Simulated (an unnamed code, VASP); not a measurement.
## CaSe: VASP beside the unnamed code

```
Ca Se
1.0
     0.00000    3.05656    2.93780
     3.05656    0.00000    2.93780
     3.05656    3.05656    0.00000
Ca Se
1 1
Direct
  0.00000 0.00000 0.00000
  0.50000 0.50000 0.50000
```

Change from the starting cell: epitaxial_xy strain +3.0%.

Alike in both runs: task single point; functional HSE06; k mesh 6 × 6 × 6; no spin polarisation.

|  | VASP | unnamed code |
| --- | --- | --- |
| version | VASP 6.6.1 | unnamed code |
| potentials or method | VASP PAW PBE potentials, release 64 (Ca_sv, Se) | plane waves, PAW |
| plane-wave cutoff (eV) | 520 | 420 |
| occupations | gaussian, width 0.01 eV | fixed |
| valence electrons in the cell | 16 | 26 |

|  | VASP | unnamed code | unnamed code less VASP |
| --- | --- | --- | --- |
| gap on the k mesh at the Fermi level (eV) | 3.10 | 3.09 | -0.010 |
| pressure (GPa) | -1.9 | -1.9 | -0.05 |
| traceless stress, the component that is largest in VASP (GPa) | 2.09 | 2.07 | -0.021 |

VASP's potentials hold 16 valence electrons a cell and the unnamed code's 26, so a difference there can come from the potentials and not from the codes. The unnamed code's warnings: stress exchange threshold loose, stress scf threshold loose.

Run times:

|  | VASP | unnamed code |
| --- | --- | --- |
| wall time | not given | 244 s |
| run on | 2 cores (one MPI rank each) | 2 threads |
| processor | AMD EPYC 9R45 (Zen 5) | not recorded |
| launch command | `mpirun -np 2 vasp_std > vasp.out` | `dft run input.yaml --threads 2 --pin off --max-ram 2211MiB --backend cpu --events-out ev --progress --plain --runs-dir out` |

Each time is that of a single run on a host shared with other jobs, which can slow it. A time includes anything else that the run computed. The unnamed code was a development build. These times show the scale of the cost.
